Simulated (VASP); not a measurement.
# H4CN2O (P-42_1m) in VASP: electric field gradients with r2SCAN

Aim: the electric field gradients of H4CN2O with r2SCAN.

Program: VASP 6.6.1. These are calculated values, not measurements. Logs are shortened: lines on timing, memory, paths and dates and some standing lists are left out, and cuts for length are marked.

**1. The cell of the first run**

Symmetry: P-42_1m, No. 113, tetragonal system. The conventional cell has a = 5.578 Å, b = 5.578 Å, c = 4.686 Å, α = 90.00°, β = 90.00°, γ = 90.00°. H (site symmetry m) has 1 N at 1.02 Å within 1.4 Å. Within 1.4 Å of H (site symmetry m) lie 1 N at 1.02 Å. C (site symmetry 2mm) has 1 O at 1.27 Å and 2 N at 1.35 Å within 1.7 Å. Within 1.4 Å of N (site symmetry m) lie 2 H at 1.02 Å and 1 C at 1.35 Å. Within 1.7 Å of O (site symmetry 2mm) lie 1 C at 1.27 Å.

**2. Electric field gradients, r2SCAN**

POSCAR reads:

```
H4CN2O
1.0
    5.5780000000      0.0000000000      0.0000000000
    0.0000000000      5.5780000000      0.0000000000
    0.0000000000      0.0000000000      4.6860000000
H C N O
8 2 4 2
Direct
    0.2596247139      0.7596247139      0.2844006584
    0.7596247139      0.7403752861      0.7155993416
    0.7403752861      0.2403752861      0.2844006584
    0.2403752861      0.2596247139      0.7155993416
    0.1438845556      0.6438845556      0.9624829588
    0.6438845556      0.8561154444      0.0375170412
    0.8561154444      0.3561154444      0.9624829588
    0.3561154444      0.1438845556      0.0375170412
    0.0000000000      0.5000000000      0.3298078507
    0.5000000000      0.0000000000      0.6701921493
    0.1460333014      0.6460333014      0.1800294300
    0.6460333014      0.8539666986      0.8199705700
    0.8539666986      0.3539666986      0.1800294300
    0.3539666986      0.1460333014      0.8199705700
    0.0000000000      0.5000000000      0.6013985825
    0.5000000000      0.0000000000      0.3986014175
```

INCAR.step1 reads:

```
ALGO     = Normal         # electronic algorithm
EDIFF    = 1E-4           # SCF threshold, eV
ENCUT    = 520            # plane-wave cutoff, eV
GGA      = PE             # functional
ISMEAR   = -1             # smearing method
LASPH    = T              # aspherical terms in the spheres
LCHARG   = F              # write CHGCAR
LREAL    = Auto         
LWAVE    = T              # write WAVECAR
NBANDS   = 38             # bands
NELM     = 100            # most SCF steps
PREC     = Accurate       # precision mode
SIGMA    = 0.02           # smearing width, eV
```

INCAR.step2 reads:

```
ALGO     = Normal         # electronic algorithm
EDIFF    = 1E-8           # SCF threshold, eV
ENCUT    = 520            # plane-wave cutoff, eV
ISIF     = 2              # what is computed and relaxed
ISMEAR   = -1             # smearing method
ISTART   = 1            
LASPH    = T              # aspherical terms in the spheres
LCHARG   = F              # write CHGCAR
LEFG     = T            
LMIXTAU  = T            
LREAL    = Auto         
LWAVE    = F              # write WAVECAR
METAGGA  = R2SCAN         # meta-GGA
NBANDS   = 38             # bands
NELM     = 100            # most SCF steps
PREC     = Accurate       # precision mode
SIGMA    = 0.02           # smearing width, eV
```

KPOINTS reads:

```
k-points
0
Gamma
  4 4 5
```

Potentials or basis: VASP PAW PBE potentials, release 64 (H, C, N, O).

The run is started by

```
$ cat potpaw_PBE.64/H/POTCAR potpaw_PBE.64/C/POTCAR potpaw_PBE.64/N/POTCAR potpaw_PBE.64/O/POTCAR > POTCAR
$ cp INCAR.step1 INCAR
$ mpirun -np 1 vasp_std > vasp.out
$ cp INCAR.step2 INCAR
$ mpirun -np 1 vasp_std > vasp.out
```

OUTCAR:

```text
EDIFF = 1E-8
   ENCUT = 520
   ISIF = 2
   ISMEAR = -1
   ISTART = 1
   LASPH = T
   LREAL = Auto
   METAGGA = R2SCAN
   NELM = 100
   PREC = Accurate

 ion  position               nearest neighbor table
   1  0.260  0.760  0.284-  11 1.02
   2  0.760  0.740  0.716-  12 1.02
   3  0.740  0.240  0.284-  13 1.02
   4  0.240  0.260  0.716-  14 1.02
   5  0.144  0.644  0.962-  11 1.02
   6  0.644  0.856  0.038-  12 1.02
   7  0.856  0.356  0.962-  13 1.02
   8  0.356  0.144  0.038-  14 1.02
   9  0.000  0.500  0.330-  15 1.27  13 1.35  11 1.35
  10  0.500  0.000  0.670-  16 1.27  14 1.35  12 1.35
  11  0.146  0.646  0.180-   5 1.02   1 1.02   9 1.35
  12  0.646  0.854  0.820-   6 1.02   2 1.02  10 1.35
  13  0.854  0.354  0.180-   7 1.02   3 1.02   9 1.35
  14  0.354  0.146  0.820-   8 1.02   4 1.02  10 1.35
  15  0.000  0.500  0.601-   9 1.27
  16  0.500  0.000  0.399-  10 1.27

  LATTYP: Found a simple tetragonal cell.
 ALAT       =     5.5780000000
 C/A-ratio  =     0.8400860523

  Lattice vectors:

 A1 = (   5.5780000000,   0.0000000000,   0.0000000000)
 A2 = (   0.0000000000,   5.5780000000,   0.0000000000)
 A3 = (   0.0000000000,   0.0000000000,   4.6860000000)

Analysis of symmetry for initial positions (statically):
=====================================================================
 Subroutine PRICEL returns:
 Original cell was already a primitive cell.

 Routine SETGRP: Setting up the symmetry group for a
 simple tetragonal supercell.

 Subroutine GETGRP returns: Found  8 space group operations
 (whereof  4 operations were pure point group operations)
 out of a pool of 16 trial point group operations.

The static configuration has the point symmetry S_4 .
 The point group associated with its full space group is D_2d.

Analysis of symmetry for dynamics (positions and initial velocities):
=====================================================================
 Subroutine PRICEL returns:
 Original cell was already a primitive cell.

[... 883 lines left out ...]
     35      10.8142      0.00000
     36      10.8142      0.00000
 [bands above 36 left out]

------------------------ aborting loop because EDIFF is reached ----------------------------------------

  FORCE on cell =-STRESS in cart. coord.  units (eV):
  Direction    XX          YY          ZZ          XY          YZ          ZX
  --------------------------------------------------------------------------------------
  -------------------------------------------------------------------------------------
  Total       -1.3604488     -1.3604488     -2.6997772      0.0000000      0.0000000      0.0000000
  in kB      -14.9497350    -14.9497350    -29.6673805      0.0000000      0.0000000      0.0000000
  external PRESSURE =     -19.8556168 kB  Pullay stress =       0.0000000 kB

 VOLUME and BASIS-vectors are now :
 -----------------------------------------------------------------------------
  energy-cutoff  :      520.00
  volume of cell :      145.80
      direct lattice vectors                 reciprocal lattice vectors
     5.578000000  0.000000000  0.000000000     0.179275726  0.000000000  0.000000000
     0.000000000  5.578000000  0.000000000     0.000000000  0.179275726  0.000000000
     0.000000000  0.000000000  4.686000000     0.000000000  0.000000000  0.213401622

 POSITION                                       TOTAL-FORCE (eV/Angst)
 -----------------------------------------------------------------------------------
      1.44819      4.23719      1.33270        -0.185322     -0.185322     -0.135524
      4.23719      4.12981      3.35330        -0.185322      0.185322      0.135524
      4.12981      1.34081      1.33270         0.185322      0.185322     -0.135524
      1.34081      1.44819      3.35330         0.185322     -0.185322      0.135524
      0.80259      3.59159      4.51020        -0.014272     -0.014272      0.282584
      3.59159      4.77541      0.17580        -0.014272      0.014272     -0.282584
[... 8 lines left out ...]
      0.00000      2.78900      2.81815         0.000000     -0.000000     -0.179319
      2.78900      0.00000      1.86785         0.000000     -0.000000      0.179319
 -----------------------------------------------------------------------------------
    total drift:                                0.000000      0.000000     -0.000000

  FREE ENERGIE OF THE ION-ELECTRON SYSTEM (eV)
  ---------------------------------------------------
  free  energy   TOTEN  =      -104.8085651930 eV

  energy  without entropy=     -104.8085651930  energy(sigma->0) =     -104.80856519

 Electric field gradients (V/A^2)
---------------------------------------------------------------------
 ion       V_xx      V_yy      V_zz      V_xy      V_xz      V_yz
---------------------------------------------------------------------
   1       1.033     1.033    -2.066    20.230    13.645    13.645
   2       1.033     1.033    -2.066   -20.230   -13.645    13.645
   3       1.033     1.033    -2.066    20.230   -13.645   -13.645
   4       1.033     1.033    -2.066   -20.230    13.645   -13.645
   5     -16.415   -16.415    32.830     3.103     0.023     0.023
   6     -16.415   -16.415    32.830    -3.103    -0.023     0.023
[... 8 lines left out ...]
  15     -63.962   -63.962   127.925   -62.300    -0.000    -0.000
  16     -63.962   -63.962   127.925    62.300    -0.000     0.000
---------------------------------------------------------------------

 Electric field gradients after diagonalization (V/A^2)
 (convention: |V_zz| > |V_xx| > |V_yy|)
----------------------------------------------------------------------
 ion       V_xx      V_yy      V_zz     asymmetry (V_yy - V_xx)/ V_zz
----------------------------------------------------------------------
   1     -19.197   -12.950    32.148       0.194
   2     -19.197   -12.950    32.148       0.194
   3     -19.197   -12.950    32.148       0.194
   4     -19.197   -12.950    32.148       0.194
   5     -19.518   -13.313    32.831       0.189
   6     -19.518   -13.313    32.831       0.189
[... 8 lines left out ...]
  15    -126.262    -1.663   127.925       0.974
  16    -126.262    -1.663   127.925       0.974
----------------------------------------------------------------------

           NMR quadrupolar parameters

 Cq : quadrupolar parameter    Cq=e*Q*V_zz/h
 eta: asymmetry parameters     (V_yy - V_xx)/ V_zz
 Q  : nuclear electric quadrupole moment in mb (millibarn)
----------------------------------------------------------------------
 ion       Cq(MHz)       eta       Q (mb)
----------------------------------------------------------------------
   1       0.078       0.194       1.000
   2       0.078       0.194       1.000
   3       0.078       0.194       1.000
   4       0.078       0.194       1.000
   5       0.079       0.189       1.000
   6       0.079       0.189       1.000
[... 8 lines left out ...]
  15       0.309       0.974       1.000
  16       0.309       0.974       1.000
----------------------------------------------------------------------
```

OUTCAR.step1:

```text
EDIFF = 1E-4
   ENCUT = 520
   GGA = PE
   ISMEAR = -1
   LASPH = T
[... 964 lines left out ...]
      0.80259      3.59159      4.51020        -0.000746     -0.000746      0.027329
      3.59159      4.77541      0.17580        -0.000746      0.000746     -0.027329
[... 8 lines left out ...]
      0.00000      2.78900      2.81815        -0.000000      0.000000      0.308710
      2.78900      0.00000      1.86785        -0.000000      0.000000     -0.308710
 -----------------------------------------------------------------------------------
    total drift:                                0.000000      0.000000     -0.000000

  FREE ENERGIE OF THE ION-ELECTRON SYSTEM (eV)
  ---------------------------------------------------
  free  energy   TOTEN  =       -97.3675895040 eV

  energy  without entropy=      -97.3675895040  energy(sigma->0) =      -97.36758950
```

OSZICAR.step1:

```text
N       E                     dE             d eps       ncg     rms          rms(c)
DAV:   1     0.252893299654E+03    0.25289E+03   -0.23658E+04  1368   0.114E+03
DAV:   2    -0.835224091257E+02   -0.33642E+03   -0.32260E+03  1860   0.272E+02
DAV:   3    -0.105642190176E+03   -0.22120E+02   -0.21995E+02  1696   0.734E+01
DAV:   4    -0.105921976221E+03   -0.27979E+00   -0.27944E+00  1746   0.937E+00
DAV:   5    -0.105927396204E+03   -0.54200E-02   -0.54190E-02  1714   0.120E+00    0.186E+01
DAV:   6    -0.978643240101E+02    0.80631E+01   -0.19749E+01  1636   0.219E+01    0.818E+00
DAV:   7    -0.974555775409E+02    0.40875E+00   -0.15053E+00  1666   0.617E+00    0.507E+00
DAV:   8    -0.973664680394E+02    0.89110E-01   -0.33505E-01  1702   0.280E+00    0.103E+00
DAV:   9    -0.973644844190E+02    0.19836E-02   -0.25810E-02  1676   0.961E-01    0.325E-01
DAV:  10    -0.973668662078E+02   -0.23818E-02   -0.56096E-03  1538   0.421E-01    0.110E-01
DAV:  11    -0.973674075049E+02   -0.54130E-03   -0.42973E-04  1524   0.131E-01    0.432E-02
DAV:  12    -0.973675731428E+02   -0.16564E-03   -0.17011E-04  1188   0.821E-02    0.138E-02
DAV:  13    -0.973675895040E+02   -0.16361E-04   -0.27834E-05  1148   0.326E-02
   1 F= -.97367590E+02 E0= -.97367590E+02  d E =-.319869E-12
```

Run time: 6.5 min. Hardware: 1 thread of Intel Xeon Platinum 8375C at 2.90GHz (Ice Lake), shared host; peak memory 0.29 GiB.

Results:

```
Free energy            : -104.8086 eV
Pressure               : -2.0 GPa
Largest force          : 0.295 eV/Å
Band gap on the k mesh : 5.55 eV, direct
```

Forces in eV/Å, atoms in the order of the input:
```
H   -0.185 -0.185 -0.136
H   -0.185  0.185  0.136
H    0.185  0.185 -0.136
H    0.185 -0.185  0.136
H   -0.014 -0.014  0.283
H   -0.014  0.014 -0.283
H    0.014  0.014  0.283
H    0.014 -0.014 -0.283
C    0.000  0.000 -0.116
C    0.000  0.000  0.116
N    0.038  0.038 -0.014
N    0.038 -0.038  0.014
N   -0.038 -0.038 -0.014
N   -0.038  0.038  0.014
O    0.000  0.000 -0.179
O    0.000  0.000  0.179
```

Stress tensor (GPa, compression positive):
```
-1.49  0.00  0.00
 0.00 -1.49  0.00
 0.00  0.00 -2.97
```

Electric field gradients, principal values (V/Å²):
```csv
atom,least,middle,greatest (by size)
1 H,-12.950,-19.197,32.148
2 H,-12.950,-19.197,32.148
3 H,-12.950,-19.197,32.148
4 H,-12.950,-19.197,32.148
5 H,-13.313,-19.518,32.831
6 H,-13.313,-19.518,32.831
7 H,-13.313,-19.518,32.831
8 H,-13.313,-19.518,32.831
9 C,-18.097,-20.116,38.213
10 C,-18.097,-20.116,38.213
11 N,26.451,50.583,-77.034
12 N,26.451,50.583,-77.034
13 N,26.451,50.583,-77.034
14 N,26.451,50.583,-77.034
15 O,-1.663,-126.262,127.925
16 O,-1.663,-126.262,127.925
```

Caveat: without QUAD_EFG the Cq values of the log hold for a quadrupole moment of 1 mb, not for the nuclei; the PAW data sets were made with another functional, which shifts forces and pressure a little.
